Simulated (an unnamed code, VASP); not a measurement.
# Two plane-wave programs on In

```
In
1.0
     0.00000    3.23184    3.23184
     3.23184    0.00000    3.23184
     3.23184    3.23184    0.00000
In
2
Cartesian
  0.8080 0.8080 0.8080
  5.6557 5.6557 5.6557
```

Alike in both runs: functional LDA; k mesh 8 × 8 × 8; occupations fermi-dirac, width 0.1 eV; no spin polarisation.

The unnamed code relaxed the structure, and its values are those at the end. VASP's run is a single point on that final structure, the one shown.

```csv
,VASP,unnamed code
version,VASP 6.6.1,unnamed code
potentials or method,"VASP PAW LDA potentials, release 64 (In_d), cutoff 520 eV","plane waves (420 eV) with PAW, scalar-relativistic"
valence electrons in the cell,26,26
```

|  | VASP | unnamed code | unnamed code less VASP |
| --- | --- | --- | --- |
| pressure (GPa) | 0.0 | 0.0 | -0.04 |

LDA's correlation is that of Perdew and Zunger in VASP and of Perdew and Wang (1992) in the unnamed code.
